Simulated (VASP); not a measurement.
Here is a VASP 6.6.1 calculation.

POSCAR

```
CO
1.0
   12.0000000000      0.0000000000      0.0000000000
    0.0000000000     12.0000000000      0.0000000000
    0.0000000000      0.0000000000     12.0000000000
C O
1 1
Direct
    0.5000000000      0.5000000000      0.4530000000
    0.5000000000      0.5000000000      0.5470000000
```

INCAR.step1

```
SYSTEM = CO
ALGO = Normal
EDIFF = 1E-5
ENCUT = 910
GGA = PE
GGA_COMPAT = .FALSE.
ISIF = 2
ISMEAR = 0
LASPH = .TRUE.
LCHARG = .FALSE.
LREAL = .FALSE.
LWAVE = .TRUE.
NBANDS = 12
NELM = 120
NELMDL = -8
PREC = Accurate
SIGMA = 0.01
```

The input INCAR.step2:

```
SYSTEM = CO
AEXX = 0.25
ALGO = Normal
EDIFF = 1E-6
ENCUT = 910
GGA = PE
GGA_COMPAT = .FALSE.
ISIF = 2
ISMEAR = 0
ISTART = 1
LASPH = .TRUE.
LCHARG = .FALSE.
LHFCALC = .TRUE.
LREAL = .FALSE.
LWAVE = .FALSE.
NBANDS = 12
NELM = 120
PREC = Accurate
PRECFOCK = Normal
SIGMA = 0.01
```

Contents of KPOINTS:

```
k-points
0
G
  1 1 1
  0 0 0
```

Potentials or basis: VASP PAW PBE potentials, release 64 (C_h, O_h).

Run with:

```sh
$ cat potpaw_PBE.64/C_h/POTCAR potpaw_PBE.64/O_h/POTCAR > POTCAR
$ cp INCAR.step1 INCAR
$ mpirun -np 1 vasp_gam > vasp.out
$ cp INCAR.step2 INCAR
$ mpirun -np 1 vasp_gam > vasp.out
```

Q: Predict the largest force.

A: 0.636 eV/Å.

Q: What does it give for the gap between the frontier levels?

A: 9.98 eV.

Forces on the atoms (eV/Å):
```
C    0.000  0.000  0.636
O    0.000  0.000 -0.636
```

Caveat: the PAW data sets were made with another functional, which shifts forces and pressure a little.

Timing: the PBE0 single point behind this (2 atoms in its input) took 16 min (wall time) on one MPI rank of Intel Xeon Platinum 8488C (Sapphire Rapids). The host was shared, so the time is rough.
